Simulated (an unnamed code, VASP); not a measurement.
## Cu14Ni in VASP and in the unnamed code

```
Cu Ni
1.0
     3.84907    2.22226    0.00000
    -3.84907    2.22226    0.00000
     0.00000    0.00000   20.38070
Cu Ni
14 1
Direct
  0.99997 0.00000 0.29538
  0.33333 0.66663 0.29538
  0.66670 0.33337 0.29538
  0.33333 0.00000 0.39768
  0.66667 0.66667 0.39753
  0.00000 0.33333 0.39753
  0.66742 0.00000 0.50022
  0.99925 0.66591 0.50022
  0.33333 0.33409 0.50022
  0.00027 0.00000 0.60301
  0.33333 0.66694 0.60301
  0.66640 0.33306 0.60301
  0.66667 0.66667 0.70517
  0.00000 0.33333 0.70517
  0.33333 0.00000 0.70108
```

Alike in both runs: functional PBE; k mesh 9 × 9 × 1; occupations methfessel-paxton of order 1, width 0.1 eV; no spin polarisation.

The unnamed code relaxed the structure, and its values are those at the end. VASP's run is a single point on that final structure, the one shown.

```csv
,VASP,unnamed code
version,VASP 6.6.1,unnamed code
potentials or method,"VASP PAW PBE potentials, release 64 (Cu, Ni)","scalar-relativistic, plane waves, PAW"
plane-wave cutoff (eV),520,420
valence electrons in the cell,164,284
```

|  | VASP | unnamed code | unnamed code less VASP |
| --- | --- | --- | --- |
| gap on the k mesh at the Fermi level (eV) | none | none | - |
| rms of the force components (eV/Å) | 0.008 | 0.000 | -0.0077 |

A gap of «none» marks a metal or a gap that the smearing closes. VASP's potentials hold 164 valence electrons a cell and the unnamed code's 284, so a difference there can come from the potentials and not from the codes. The unnamed code's warnings: vacuum density over bound.

Run times:

- unnamed code: 29 s of wall time on 4 threads of an AMD EPYC 9R45 (Zen 5), started by `dft run input.yaml --threads 4 --pin off --max-ram 12288MiB --backend cpu --events-out ev --progress --plain --runs-dir out`.

Each time is that of a single run on a shared host, so it is rough. The unnamed code's time covers its whole relaxation, of 3 steps. The unnamed code was a development build.
